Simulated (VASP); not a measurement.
Set up this calculation in VASP 6.6.1, as the native input.

* Task: single point
* Functional: PBE
* Potentials or basis: VASP PAW PBE potentials, release 64 (Ga_d, Si, S)
* Cutoff: 500 eV
* k mesh: 4 × 4 × 4
* Occupations: gaussian, width 0.15 eV
* Spin: no spin polarisation
* Dipole correction: no
* Further INCAR settings: ALGO = Normal; EDIFF = 1e-06; NBANDS = 26

The structure of Ga2SiS lies in POSCAR:

```
Ga2SiS
1.0
    3.4870904932      0.0000000000      0.0000000000
    0.0000000000      1.9187719287      5.7377574752
    0.0000000000     -1.9187719287      5.7377574752
Ga Si S
2 1 1
Direct
    0.0000000000      0.8467087998      0.8467087998
    0.5000000000      0.1573715655      0.1573715655
    0.5000000000      0.3779899361      0.3779899361
    0.0000000000      0.6179307086      0.6179307086
```

The cell was generated, and may not be a known phase.

The input as run:

INCAR

```
SYSTEM = Ga2SiS
  PREC = Accurate
  ENCUT = 500
  EDIFF = 1E-6
  ISMEAR = 0
  SIGMA = 0.15
  LREAL = .False.
  LASPH = .True.
  NELM = 120
  ALGO = Normal
  ISIF = 2
  LWAVE = .False.
  LCHARG = .False.
  GGA = PE
  NBANDS = 26
  GGA_COMPAT = .False.
```

KPOINTS

```
regular mesh
0
Gamma
  4 4 4
  0 0 0
```

Potentials or basis: VASP PAW PBE potentials, release 64 (Ga_d, Si, S).

The run is started by

```sh
$ cat potpaw_PBE.64/Ga_d/POTCAR potpaw_PBE.64/Si/POTCAR potpaw_PBE.64/S/POTCAR > POTCAR
$ mpirun -np 1 vasp_std > vasp.out
```

It gave:

```
Pressure               : 0.2 GPa
Largest force          : 0.021 eV/Å
Band gap on the k mesh : zero (bands 18 and 19 overlap by 4.03 eV)
```

Caveat: the k points lie up to 0.45 Å⁻¹ apart, too coarse for converged energies and pressures of a metal.

It took 55 s on 1 thread of Intel Xeon 8481C, with other jobs on the host, peak memory 0.25 GiB.
